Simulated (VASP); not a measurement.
# ZrS2 in VASP: further runs, part 2 of 2

VASP 6.6.1.

## 3. Single point, PBE+D3(BJ)

File INCAR:

```
SYSTEM = ZrS2
PREC = Accurate
ENCUT = 400
EDIFF = 1E-6
ISMEAR = 0
SIGMA = 0.02
LREAL = .False.
LASPH = .True.
NELM = 120
ALGO = Normal
ISIF = 2
LWAVE = .False.
LCHARG = .False.
LDIPOL = .True.
IDIPOL = 3
DIPOL = 0.5 0.5 0.500
GGA = PE
IVDW = 12
NBANDS = 19
GGA_COMPAT = .False.
NELMDL = -8
```

File KPOINTS:

```
regular mesh
0
Gamma
  9 9 1
  0 0 0
```

File POSCAR:

```
ZrS2
1.0
    3.7949344318      0.0000000000      0.0000000000
   -1.8974672159      3.2865096237      0.0000000000
    0.0000000000      0.0000000000     32.0000000000
Zr S
1 2
Direct
    0.0000000000      0.0000000000      0.5000000000
    0.3333333333      0.6666666667      0.5433745933
    0.6666666667      0.3333333333      0.4566254067
```

Potentials or basis: VASP PAW PBE potentials, release 64 (Zr_sv, S).

The run is started by

```bash
> cat potpaw_PBE.64/Zr_sv/POTCAR potpaw_PBE.64/S/POTCAR > POTCAR
> mpirun -np 1 vasp_std > vasp.out
```

OUTCAR:

```text
SYSTEM = ZrS2
   PREC = Accurate
   ENCUT = 400
   EDIFF = 1E-6
   ISMEAR = 0
   LREAL = .False.
   LASPH = .True.
   NELM = 120
   ISIF = 2
   GGA = PE
   IVDW = 12
   NELMDL = -8
 IVDW          = 12

 ion  position               nearest neighbor table
   1  0.000  0.000  0.500-   2 2.59   3 2.59   3 2.59   2 2.59   3 2.59   2 2.59
   2  0.333  0.667  0.543-   1 2.59   1 2.59   1 2.59
   3  0.667  0.333  0.457-   1 2.59   1 2.59   1 2.59

  LATTYP: Found a hexagonal cell.
 ALAT       =     3.7949344318
 C/A-ratio  =     8.4322932517

  Lattice vectors:

 A1 = (   3.7949344318,   0.0000000000,   0.0000000000)
 A2 = (  -1.8974672159,   3.2865096237,   0.0000000000)
 A3 = (   0.0000000000,   0.0000000000,  32.0000000000)

Analysis of symmetry for initial positions (statically):
=====================================================================
 Subroutine PRICEL returns:
 Original cell was already a primitive cell.

 Routine SETGRP: Setting up the symmetry group for a
 hexagonal supercell.

 Subroutine GETGRP returns: Found 12 space group operations
 (whereof 12 operations were pure point group operations)
 out of a pool of 24 trial point group operations.

The static configuration has the point symmetry D_3d.

Analysis of symmetry for dynamics (positions and initial velocities):
=====================================================================
 Subroutine PRICEL returns:
 Original cell was already a primitive cell.

 Routine SETGRP: Setting up the symmetry group for a
 hexagonal supercell.

 Subroutine GETGRP returns: Found 12 space group operations
 (whereof 12 operations were pure point group operations)
 out of a pool of 24 trial point group operations.

The dynamic configuration has the point symmetry D_3d.

 Subroutine INISYM returns: Found 12 space group operations
 (whereof 12 operations are pure point group operations),
 and found     1 'primitive' translations

----------------------------------------------------------------------------------------

                                     Primitive cell

  volume of cell :     399.1068

  direct lattice vectors                    reciprocal lattice vectors
     3.794934432  0.000000000  0.000000000     0.263509164  0.152137087  0.000000000
    -1.897467216  3.286509624  0.000000000     0.000000000  0.304274174  0.000000000
     0.000000000  0.000000000 32.000000000     0.000000000  0.000000000  0.031250000

  length of vectors
     3.794934432  3.794934432 32.000000000     0.304274174  0.304274174  0.031250000

  position of ions in fractional coordinates (direct lattice)
     0.000000000  0.000000000  0.500000000
     0.333333333  0.666666667  0.543374593
     0.666666667  0.333333333  0.456625407

  ion indices of the primitive-cell ions
   primitive index   ion index
                 1           1
                 2           2
                 3           3

----------------------------------------------------------------------------------------

 KPOINTS: regular mesh

Automatic generation of k-mesh.
 Grid dimensions read from file:
 generate k-points for:    9    9    1

 Generating k-lattice:

  Cartesian coordinates                     Fractional coordinates (reciprocal lattice)
     0.029278796  0.016904121  0.000000000     0.111111111  0.000000000  0.000000000
     0.000000000  0.033808242  0.000000000     0.000000000  0.111111111  0.000000000
     0.000000000  0.000000000  0.031250000     0.000000000  0.000000000  1.000000000

  Length of vectors
     0.033808242  0.033808242  0.031250000

  Shift w.r.t. Gamma in fractional coordinates (k-lattice)
     0.000000000  0.000000000  0.000000000

 Subroutine IBZKPT returns following result:
 ===========================================

 Found     12 irreducible k-points:

 Following reciprocal coordinates:
            Coordinates               Weight
  0.000000  0.000000  0.000000      1.000000
  0.111111  0.000000  0.000000      6.000000
  0.222222  0.000000  0.000000      6.000000
  0.333333  0.000000  0.000000      6.000000
  0.444444  0.000000  0.000000      6.000000
  0.111111  0.111111  0.000000      6.000000
  0.222222  0.111111  0.000000     12.000000
  0.333333  0.111111  0.000000     12.000000
  0.444444  0.111111  0.000000      6.000000
  0.222222  0.222222  0.000000      6.000000
  0.333333  0.222222  0.000000     12.000000
  0.333333  0.333333  0.000000      2.000000
   k-points           NKPTS =     12   k-points in BZ     NKDIM =     12   number of bands    NBANDS=     19
   number of dos      NEDOS =    301   number of ions     NIONS =      3
   total plane-waves  NPLWV = 164640
   dimension x,y,z NGX =    28 NGY =   28 NGZ =  210
   dimension x,y,z NGXF=    56 NGYF=   56 NGZF=  420
   ions per type =               1   2
   NGX,Y,Z   is equivalent  to a cutoff of  12.27, 12.27, 10.91 a.u.
   NGXF,Y,Z  is equivalent  to a cutoff of  24.53, 24.53, 21.82 a.u.
 SYSTEM =  ZrS2
   PREC   = accura    normal or accurate (medium, high low for compatibility)
   ISTART =      0    job   : 0-new  1-cont  2-samecut
   ICHARG =      2    charge: 1-file 2-atom 10-const
   ISPIN  =      1    spin polarized calculation?
   LNONCOLLINEAR =      F non collinear calculations
   LSORBIT =      F    spin-orbit coupling
   LASPH  =      T    aspherical Exc in radial PAW
   ENCUT  =  400.0 eV  29.40 Ry    5.42 a.u.   6.19  6.19 52.18*2*pi/ulx,y,z
   NELM   =    120;   NELMIN=  2; NELMDL= -8     # of ELM steps
   EDIFF  = 0.1E-05   stopping-criterion for ELM
   LREAL  =      F    real-space projection
[... 7 lines left out ...]
   TEBEG  =    0.0;   TEEND  =   0.0 temperature during run
   PSTRESS=    0.0 pullay stress
   NELECT =      24.0000    total number of electrons
   NUPDOWN=      -1.0000    fix difference up-down
   EMIN   =  10.00;   EMAX   =-10.00  energy-range for DOS
   EFERMI =   0.00;   METHOD = LEGACY
   ISMEAR =     0;   SIGMA  =   0.02  broadening in eV -4-tet -1-fermi 0-gaus
   EFERMI_NEDOS =   21; number of points for ismear=-14 and -15
   IALGO  =     38    algorithm
   IMIX   =      4    mixing-type and parameters
     AMIX     =   0.40;   BMIX     =  1.00
     AMIX_MAG =   1.60;   BMIX_MAG =  1.00
  volume/ion in A,a.u.               =     133.04       897.77
  Fermi-wavevector in a.u.,A,eV,Ry     =   0.641380  1.212033  5.597008  0.411369
  Thomas-Fermi vector in A             =   1.707700
   LORBIT       =      0    0 simple, 1 ext, 2 COOP (PROOUT), +10 PAW based schemes
   GGA     = PE    functional components
   LHFCALC =     F    Hartree Fock is set to
   AEXX    =    0.0000 exact exchange contribution
   IVDW    =    12    specifies the selected vdW correction
   LEPSILON=     F    determine dielectric tensor
   LRPA    =     F    only Hartree local field effects (RPA)
 non-spin polarized calculation
 Gauss-broadening in eV      SIGMA  =   0.02
  energy-cutoff  :      400.00
  volume of cell :      399.11
 maximum number of plane-waves:      7293
 NGX is ok and might be reduce to    28
   NGX = 13   NGY = 13   NGZ =105

 number of electron      24.0000001 magnetization

 dipolmoment           0.000000      0.000000     -0.000000 electrons x Angstroem

 Free energy of the ion-electron system (eV)
  ---------------------------------------------------
  ext. energy  EPLUGINS =         0.00000000
  ---------------------------------------------------
  free energy    TOTEN  =       -21.37732517 eV

  energy without entropy =      -21.37732517  energy(sigma->0) =      -21.37732517

 E-fermi :  -4.6421     XC(G=0):  -1.9928

 val. band max:       -4.7318264318   @ k =   0.0000   0.0000   0.0000
 cond. band min:      -3.1947788992   @ k =   0.4444   0.0000   0.0000
 fundamental gap:      1.5370475326
 Fermi energy:        -4.6420513892

 k-point     1 :       0.0000    0.0000    0.0000
  band No.  band energies     occupation
      1     -53.6670      2.00000
      2     -31.7035      2.00000
      3     -31.5685      2.00000
      4     -31.5685      2.00000
      5     -16.8379      2.00000
      6     -15.6606      2.00000
[... 11 lines left out ...]
     18       0.8587      0.00000
     19       1.4511      0.00000
[... 225 lines left out ...]
      3     -31.6962      2.00000
      4     -31.6599      2.00000
      5     -15.7804      2.00000
      6     -15.7804      2.00000
[... 11 lines left out ...]
     18       4.1055      0.00000
     19       4.2479      0.00000

------------------------ aborting loop because EDIFF is reached ----------------------------------------

 vacuum level on the upper side and lower side of the slab       (xc-potential included)        -0.006        -0.006

 Edisp (eV)   -0.68546

 E8    (eV) :    -0.3110

  FORCE on cell =-STRESS in cart. coord.  units (eV):
  Direction    XX          YY          ZZ          XY          YZ          ZX
  --------------------------------------------------------------------------------------
  -------------------------------------------------------------------------------------
  Total      -2.48065    -2.48065    -0.00362     0.00000     0.00000    -0.00000
  in kB      -9.95833    -9.95833    -0.01455     0.00000     0.00000    -0.00000
  external pressure =       -6.64 kB  Pullay stress =        0.00 kB

 VOLUME and BASIS-vectors are now :
 -----------------------------------------------------------------------------
  energy-cutoff  :      400.00
  volume of cell :      399.11
      direct lattice vectors                 reciprocal lattice vectors
     3.794934432  0.000000000  0.000000000     0.263509164  0.152137087  0.000000000
    -1.897467216  3.286509624  0.000000000     0.000000000  0.304274174  0.000000000
     0.000000000  0.000000000 32.000000000     0.000000000  0.000000000  0.031250000

 POSITION                                       TOTAL-FORCE (eV/Angst)
 -----------------------------------------------------------------------------------
      0.00000      0.00000     16.00000        -0.000000      0.000000      0.000000
     -0.00000      2.19101     17.38799         0.000000     -0.000000      0.014064
      1.89747      1.09550     14.61201        -0.000000      0.000000     -0.014064
 -----------------------------------------------------------------------------------
    total drift:                                0.000000     -0.000000      0.000000

  FREE ENERGIE OF THE ION-ELECTRON SYSTEM (eV)
  ---------------------------------------------------
  free  energy   TOTEN  =       -22.0627803656 eV

  energy  without entropy=      -22.0627803656  energy(sigma->0) =      -22.06278037

 vacuum level on the upper side and lower side of the slab         1.880         1.880
```

OSZICAR:

```text
N       E                     dE             d eps       ncg     rms          rms(c)
DAV:   1     0.150815616890E+03    0.15082E+03   -0.88409E+03   608   0.729E+02
DAV:   2    -0.160259903188E+01   -0.15242E+03   -0.14646E+03   643   0.187E+02
DAV:   3    -0.229248363772E+02   -0.21322E+02   -0.21262E+02   757   0.639E+01
[... 18 lines left out ...]
DAV:  22    -0.213773143520E+02   -0.37568E-05   -0.10651E-07   474   0.106E-03    0.147E-03
DAV:  23    -0.213773225125E+02   -0.81605E-05   -0.25281E-07   443   0.135E-03    0.292E-04
DAV:  24    -0.213773236557E+02   -0.11431E-05   -0.20426E-08   413   0.523E-04    0.130E-04
DAV:  25    -0.213773248397E+02   -0.11840E-05   -0.30737E-08   426   0.443E-04    0.124E-04
DAV:  26    -0.213773251682E+02   -0.32848E-06   -0.41650E-09   389   0.255E-04
   1 F= -.22062780E+02 E0= -.22062780E+02  d E =-.494799E-12
```

It took 98 s on 1 thread of AMD EPYC 9R45 (Zen 5), shared host; peak memory 0.38 GiB.

Results:

- Free energy: -22.0628 eV
- Largest force: 0.014 eV/Å
- Band gap on the k mesh: 1.54 eV (least direct gap 1.72 eV)
- Dispersion energy per atom: -0.228 eV

Forces in eV/Å, atoms in the order of the input:
```
Zr   0.000  0.000  0.000
S    0.000  0.000  0.014
S    0.000  0.000 -0.014
```
